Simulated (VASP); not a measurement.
Set up this calculation in VASP 6.6.1, as the native input.

```yaml
Task: single point
Functional: PBE
Potentials_or_basis: VASP PAW PBE potentials, release 64 (C)
Cutoff: 520 eV
k_mesh: 2 × 2 × 1
Occupations: fermi-dirac, width 0.026 eV
Spin: no spin polarisation
Dipole_correction: no
Further_INCAR_settings: LREAL = Auto; ALGO = Normal; EDIFF = 1e-06; NBANDS = 83; NELMDL = -8
```

The structure of C lies in POSCAR:

```
C
1.0
    9.8400000000      0.0000000000      0.0000000000
   -4.9200000000      8.5216900000      0.0000000000
    0.0000000000      0.0000000000     14.0000000000
C
31
Direct
    0.1666670000      0.0833330000      0.5000000000
    0.0833330000      0.4166670000      0.5000000000
    0.1666670000      0.3333330000      0.5000000000
    0.0833330000      0.6666670000      0.5000000000
    0.1666670000      0.5833330000      0.5000000000
    0.0833330000      0.9166670000      0.5000000000
    0.1666670000      0.8333330000      0.5000000000
    0.3333330000      0.1666670000      0.5000000000
    0.4166670000      0.0833330000      0.5000000000
    0.3333330000      0.4166670000      0.5000000000
    0.4166670000      0.3333330000      0.5000000000
    0.3333330000      0.6666670000      0.5000000000
    0.4166670000      0.5833330000      0.5000000000
    0.3333330000      0.9166670000      0.5000000000
    0.4166670000      0.8333330000      0.5000000000
    0.5833330000      0.1666670000      0.5000000000
    0.6666670000      0.0833330000      0.5000000000
    0.5833330000      0.4166670000      0.5000000000
    0.6666670000      0.3333330000      0.5000000000
    0.5833330000      0.6666670000      0.5000000000
    0.6666670000      0.5833330000      0.5000000000
    0.5833330000      0.9166670000      0.5000000000
    0.6666670000      0.8333330000      0.5000000000
    0.8333330000      0.1666670000      0.5000000000
    0.9166670000      0.0833330000      0.5000000000
    0.8333330000      0.4166670000      0.5000000000
    0.9166670000      0.3333330000      0.5000000000
    0.8333330000      0.6666670000      0.5000000000
    0.9166670000      0.5833330000      0.5000000000
    0.8333330000      0.9166670000      0.5000000000
    0.9166670000      0.8333330000      0.5000000000
```

These files were run (other wordings do the same):

INCAR

```
ALGO     = Normal         # electronic algorithm
EDIFF    = 1E-6           # SCF threshold, eV
ENCUT    = 520            # plane-wave cutoff, eV
GGA      = PE             # functional
GGA_COMPAT= False        
ISIF     = 2              # what is computed and relaxed
ISMEAR   = -1             # smearing method
LASPH    = True           # aspherical terms in the spheres
LCHARG   = False          # write CHGCAR
LREAL    = Auto         
LWAVE    = False          # write WAVECAR
NBANDS   = 83             # bands
NELM     = 120            # most SCF steps
NELMDL   = -8           
PREC     = Accurate       # precision mode
SIGMA    = 0.026          # smearing width, eV
```

KPOINTS

```
k-points
0
Gamma
  2 2 1
```

Potentials or basis: VASP PAW PBE potentials, release 64 (C).

The run is started by

```sh
$ cat potpaw_PBE.64/C/POTCAR > POTCAR
$ mpirun -np 1 vasp_std > vasp.out
```

It gave:

| Quantity | Value |
| --- | --- |
| Largest force | 2.081 eV/Å |
| Band gap on the k mesh | 0.05 eV |

Caveat: there is no dipole correction, which matters where the two faces differ.

Run time: 20 min on 1 thread of Oxide Virtual Turin-like Processor, on a shared host, peak memory 1.2 GiB.
